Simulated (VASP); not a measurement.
A run of VASP 6.6.1 is set up as follows.

POSCAR

```
Au
1.0
   14.0000000000      0.0000000000      0.0000000000
    0.0000000000     14.4000000000      0.0000000000
    0.0000000000      0.0000000000     14.8000000000
Au
1
Direct
    0.5000000000      0.5000000000      0.5000000000
```

Contents of INCAR.step1:

```
  ALGO = Normal
  EDIFF = 1E-5
  ENCUT = 500
  GGA = PE
  GGA_COMPAT = False
  ISMEAR = -1
  ISPIN = 2
  ISYM = 0
  LASPH = True
  LCHARG = False
  LMAXMIX = 4
  LREAL = False
  LWAVE = True
  MAGMOM = 1
  NBANDS = 16
  NELM = 200
  PREC = Accurate
  SIGMA = 0.01
```

INCAR.step2

```
  ALGO = Normal
  EDIFF = 1E-6
  ENCUT = 500
  GGA_COMPAT = False
  ISIF = 2
  ISMEAR = -1
  ISPIN = 2
  ISTART = 1
  ISYM = 0
  LASPH = True
  LCHARG = False
  LMAXMIX = 4
  LMIXTAU = True
  LORBIT = 11
  LREAL = False
  LWAVE = False
  MAGMOM = 1
  METAGGA = R2SCAN
  NBANDS = 16
  NELM = 200
  PREC = Accurate
  SIGMA = 0.01
```

File KPOINTS:

```
k-points
0
Gamma
  1 1 1
```

Potentials or basis: VASP PAW PBE potentials, release 64 (Au).

Run with:

```bash
$ cat potpaw_PBE.64/Au/POTCAR > POTCAR
$ cp INCAR.step1 INCAR
$ mpirun -np 8 vasp_gam > vasp.out
$ cp INCAR.step2 INCAR
$ mpirun -np 8 vasp_gam > vasp.out
```

Q: Estimate the net moment.

A: 1.00 μB per cell.

Q: Estimate the pressure.

A: 0.0 GPa.

Caveat: the PAW data sets were made with another functional, which shifts forces and pressure a little.

Cost: the r2SCAN single point behind this took 90 s on 8 MPI ranks of AMD EPYC 9R45 (Zen 5). The host was shared with other jobs, which can slow a run.
